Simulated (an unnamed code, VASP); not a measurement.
**Two plane-wave programs on CuNi4**

```
CELL_PARAMETERS angstrom
2.49228 0.00000 0.00000
-1.24614 2.15838 0.00000
0.00000 0.00000 20.62818
ATOMIC_POSITIONS crystal
Cu 0.66667 0.33333 0.75000
Cu 0.33333 0.66667 0.25000
Ni 0.66667 0.33333 0.14801
Ni 0.66667 0.33333 0.35199
Ni 0.66667 0.33333 0.54940
Ni 0.66667 0.33333 0.95060
Ni 0.33333 0.66667 0.04940
Ni 0.33333 0.66667 0.45060
Ni 0.33333 0.66667 0.64801
Ni 0.33333 0.66667 0.85199
```

Alike in both runs: functional PBE; k mesh 18 × 18 × 2; occupations gaussian, width 0.1 eV; collinear spin.

The unnamed code relaxed the structure, and its values are those at the end. VASP's run is a single point on that final structure, the one shown.

|  | VASP | unnamed code |
| --- | --- | --- |
| version | VASP 6.6.1 | unnamed code |
| potentials or method | VASP PAW PBE potentials, release 64 (Cu, Ni) | scalar-relativistic, plane waves, PAW |
| plane-wave cutoff (eV) | 520 | 420 |
| valence electrons in the cell | 102 | 182 |

|  | VASP | unnamed code | unnamed code less VASP |
| --- | --- | --- | --- |
| gap on the k mesh at the Fermi level (eV) | none | none | - |
| pressure (GPa) | 0.1 | 0.0 | -0.10 |
| net moment per atom (μB) | 0.43 | 0.44 | +0.010 |
| size of the moment on the site where the two differ most (μB) | 0.64 | 0.68 | +0.037 |

Site moments also hang on the region over which each program counts them. A gap of «none» marks a metal or a gap that the smearing closes. The functional is the same, so the differences come from potentials, cutoffs and numerics. VASP's potentials hold 102 valence electrons a cell and the unnamed code's 182, so a difference there can come from the potentials and not from the codes.

Time and hardware:

|  | unnamed code | VASP |
| --- | --- | --- |
| wall time | 141 s | not given |
| run on | 4 threads | 4 cores (one MPI rank each) |
| processor | Arm Neoverse V1 | Intel Xeon 6975P-C (Granite Rapids) |
| launch command | `dft run input.yaml --threads 4 --pin off --max-ram 8192MiB --backend cpu --events-out ev --progress --plain --runs-dir out` | `mpirun -np 4 vasp_std > vasp.out` |

Each run was timed once on a shared host, so it is rough. The unnamed code's time covers its whole relaxation, of 2 steps. The unnamed code was a development build.
